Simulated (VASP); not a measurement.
# Ta4F in VASP: single point with LDA

Aim: the single point of Ta4F with LDA.

Everything below comes from runs of VASP 6.6.1. Logs are shortened: lines on timing, memory, paths and dates and some standing lists are left out, and cuts for length are marked.

## 1. The cell of the first run

The cell holds a slab with vacuum, 5 atoms: a = 3.253 Å, b = 3.253 Å, c = 20.213 Å, α = 90.00°, β = 90.00°, γ = 90.00°.

## 2. Single point, LDA

INCAR

```
SYSTEM = Ta4F
PREC     = Accurate       ! precision mode
ENCUT    = 520            ! plane-wave cutoff, eV
EDIFF    = 1E-6           ! SCF threshold, eV
ISMEAR   = 0              ! smearing method
SIGMA    = 0.1            ! smearing width, eV
LREAL    = .False.        ! projectors in reciprocal space
LASPH    = .True.         ! aspherical terms in the spheres
NELM     = 120            ! most SCF steps
ALGO     = Normal         ! electronic algorithm
ISIF     = 2              ! what is computed and relaxed
LWAVE    = .False.        ! write WAVECAR
LCHARG   = .False.        ! write CHGCAR
LDIPOL   = .True.       
IDIPOL   = 3            
DIPOL    = 0.5 0.5 0.357
NBANDS   = 38             ! bands
GGA_COMPAT= .False.      
NELMDL   = -8
```

KPOINTS

```
Automatic mesh
0
Gamma
  8 8 1
  0 0 0
```

POSCAR

```
Ta4F
1.0
    3.2528501167      0.0000000000      0.0000000000
    0.0000000000      3.2528501167      0.0000000000
    0.0000000000      0.0000000000     20.2133955742
Ta F
4 1
Direct
    0.5000000000      0.5000000000      0.1978885727
    0.0000000000      0.0000000000      0.2783513061
    0.5000000000      0.5000000000      0.3580225065
    0.0000000000      0.0000000000      0.4310703534
    0.0000000000      0.1250000000      0.5205426360
```

Potentials or basis: VASP PAW LDA potentials, release 64 (Ta_sv_GW, F).

Run with:

```bash
$ cat potpaw_LDA.64/Ta_sv_GW/POTCAR potpaw_LDA.64/F/POTCAR > POTCAR
$ mpirun -np 1 vasp_std > vasp.out
```

OUTCAR:

```text
SYSTEM = Ta4F
   PREC = Accurate
   ENCUT = 520
   EDIFF = 1E-6
   ISMEAR = 0
   LREAL = .False.
   LASPH = .True.
   NELM = 120
   ISIF = 2
   NELMDL = -8

 ion  position               nearest neighbor table
   1  0.500  0.500  0.198-   2 2.82   2 2.82   2 2.82   2 2.82   3 3.24
   2  0.000  0.000  0.278-   3 2.81   3 2.81   3 2.81   3 2.81   1 2.82   1 2.82   1 2.82   1 2.82
                             4 3.09
   3  0.500  0.500  0.358-   4 2.73   4 2.73   4 2.73   4 2.73   2 2.81   2 2.81   2 2.81   2 2.81
                             1 3.24
   4  0.000  0.000  0.431-   5 1.85   3 2.73   3 2.73   3 2.73   3 2.73   2 3.09
   5  0.000  0.125  0.521-   4 1.85

  LATTYP: Found a simple tetragonal cell.
 ALAT       =     3.2528501167
 C/A-ratio  =     6.2140568575

  Lattice vectors:

 A1 = (   3.2528501167,   0.0000000000,   0.0000000000)
 A2 = (   0.0000000000,   3.2528501167,   0.0000000000)
 A3 = (   0.0000000000,   0.0000000000,  20.2133955742)

Analysis of symmetry for initial positions (statically):
=====================================================================
 Subroutine PRICEL returns:
 Original cell was already a primitive cell.

 Routine SETGRP: Setting up the symmetry group for a
 simple tetragonal supercell.

 Subroutine GETGRP returns: Found  2 space group operations
 (whereof  2 operations were pure point group operations)
 out of a pool of 16 trial point group operations.

The static configuration has the point symmetry C_1h.

Analysis of symmetry for dynamics (positions and initial velocities):
=====================================================================
 Subroutine PRICEL returns:
 Original cell was already a primitive cell.

 Routine SETGRP: Setting up the symmetry group for a
 simple tetragonal supercell.

 Subroutine GETGRP returns: Found  2 space group operations
 (whereof  2 operations were pure point group operations)
 out of a pool of 16 trial point group operations.

The dynamic configuration has the point symmetry C_1h.

 Subroutine INISYM returns: Found  2 space group operations
 (whereof  2 operations are pure point group operations),
 and found     1 'primitive' translations

----------------------------------------------------------------------------------------

                                     Primitive cell

  volume of cell :     213.8786

[... 100 lines left out ...]
   ISYM   =      2    0-nonsym 1-usesym 2-fastsym
   POTIM  = 0.5000    time-step for ionic-motion
   TEBEG  =    0.0;   TEEND  =   0.0 temperature during run
   PSTRESS=    0.0 pullay stress
   NELECT =      59.0000    total number of electrons
   NUPDOWN=      -1.0000    fix difference up-down
   EMIN   =  10.00;   EMAX   =-10.00  energy-range for DOS
   EFERMI =   0.00;   METHOD = LEGACY
   ISMEAR =     0;   SIGMA  =   0.10  broadening in eV -4-tet -1-fermi 0-gaus
   EFERMI_NEDOS =   21; number of points for ismear=-14 and -15
   IALGO  =     38    algorithm
   IMIX   =      4    mixing-type and parameters
     AMIX     =   0.40;   BMIX     =  1.00
     AMIX_MAG =   1.60;   BMIX_MAG =  1.00
  volume/ion in A,a.u.               =      42.78       288.66
  Fermi-wavevector in a.u.,A,eV,Ry     =   1.065703  2.013888 15.452461  1.135724
  Thomas-Fermi vector in A             =   2.201264
   LORBIT       =      0    0 simple, 1 ext, 2 COOP (PROOUT), +10 PAW based schemes
   GGA     = CA    functional components
   LHFCALC =     F    Hartree Fock is set to
   AEXX    =    0.0000 exact exchange contribution
   IVDW    =     0    specifies the selected vdW correction
   LEPSILON=     F    determine dielectric tensor
   LRPA    =     F    only Hartree local field effects (RPA)
 non-spin polarized calculation
 Gauss-broadening in eV      SIGMA  =   0.10
  energy-cutoff  :      520.00
  volume of cell :      213.88
 maximum number of plane-waves:      5812
   NGX = 13   NGY = 13   NGZ = 75

 dipolmoment           0.000000      0.000000     -0.037104 electrons x Angstroem

 number of electron      58.9999978 magnetization

 dipolmoment           0.000000      0.000000      0.151492 electrons x Angstroem

 Free energy of the ion-electron system (eV)
  ---------------------------------------------------
  ext. energy  EPLUGINS =         0.00000000
  ---------------------------------------------------
  free energy    TOTEN  =       -63.92452270 eV

  energy without entropy =      -63.90581567  energy(sigma->0) =      -63.91516918

 E-fermi :   0.2406     XC(G=0):  -5.8996

 val. band max:        0.2364826909   @ k =   0.3750   0.1250   0.0000
 cond. band min:       0.2498532185   @ k =  -0.1250   0.3750   0.0000
 fundamental gap:      0.0133705276
 Fermi energy:         0.2405899651

 k-point     1 :       0.0000    0.0000    0.0000
  band No.  band energies     occupation
      1     -67.7063      2.00000
      2     -67.4983      2.00000
      3     -66.6438      2.00000
      4     -66.2565      2.00000
      5     -34.6862      2.00000
      6     -34.4608      2.00000
[... 973 lines left out ...]
     37       4.3961      0.00000
     38       4.7373      0.00000

 [... further k-points ...]

------------------------ aborting loop because EDIFF is reached ----------------------------------------

 vacuum level on the upper side and lower side of the slab       (xc-potential included)         1.015        -1.506

  FORCE on cell =-STRESS in cart. coord.  units (eV):
  Direction    XX          YY          ZZ          XY          YZ          ZX
  --------------------------------------------------------------------------------------
  -------------------------------------------------------------------------------------
  Total       -3.1443906     -3.3302019      1.6834907      0.0000000      0.1430069      0.0000000
  in kB      -23.5548143    -24.9467379     12.6111277      0.0000000      1.0712733      0.0000000
  external PRESSURE =     -11.9634748 kB  Pullay stress =       0.0000000 kB

 VOLUME and BASIS-vectors are now :
 -----------------------------------------------------------------------------
  energy-cutoff  :      520.00
  volume of cell :      213.88
      direct lattice vectors                 reciprocal lattice vectors
     3.252850117  0.000000000  0.000000000     0.307422711  0.000000000  0.000000000
     0.000000000  3.252850117  0.000000000     0.000000000  0.307422711  0.000000000
     0.000000000  0.000000000 20.213395574     0.000000000  0.000000000  0.049472143

 POSITION                                       TOTAL-FORCE (eV/Angst)
 -----------------------------------------------------------------------------------
      1.62643      1.62643      4.00000         0.000000     -0.003489      0.776992
      0.00000      0.00000      5.62643         0.000000      0.037299     -1.083676
      1.62643      1.62643      7.23685         0.000000     -0.246923     -1.300244
      0.00000      0.00000      8.71340         0.000000      0.280930      1.362074
      0.00000      0.40661     10.52193         0.000000     -0.067817      0.244854
 -----------------------------------------------------------------------------------
    total drift:                                0.000000     -0.000054     -0.000062

  FREE ENERGIE OF THE ION-ELECTRON SYSTEM (eV)
  ---------------------------------------------------
  free  energy   TOTEN  =       -63.9245226966 eV

  energy  without entropy=      -63.9058156681  energy(sigma->0) =      -63.91516918

 vacuum level on the upper side and lower side of the slab         6.900         4.304
```

Run time: 28 min. Hardware: 1 thread of AMD EPYC, shared host; peak memory 0.31 GiB.

What came out:

| Item | Value |
| --- | --- |
| Free energy | -63.9245 eV |
| Largest force | 1.391 eV/Å |
| Band gap on the k mesh | zero (an odd number of electrons rules out a gap without spin polarisation) |

Forces in eV/Å, atoms in the order of the input:
```
Ta   0.000 -0.003  0.777
Ta   0.000  0.037 -1.084
Ta   0.000 -0.247 -1.300
Ta   0.000  0.281  1.362
F    0.000 -0.068  0.245
```

Levels at points of the mesh, in eV from the Fermi level:
```csv
k point,band 27,band 28,band 29,band 30,band 31,band 32,band 33,band 34
"(0.00, 0.00, 0.00)",-0.12,-0.10,0.37,0.37,0.50,0.83,0.84,1.70
"(0.50, 0.00, 0.00)",-1.24,-1.21,0.11,0.20,0.34,0.81,1.19,1.85
"(0.00, 0.50, 0.00)",-1.27,-1.17,0.11,0.23,0.31,0.86,1.17,1.93
"(0.50, 0.50, 0.00)",-1.44,-1.41,-0.27,-0.21,2.20,2.23,2.55,3.60
```

Caveat: spin-orbit coupling is left out, which moves the levels of the heavy elements.
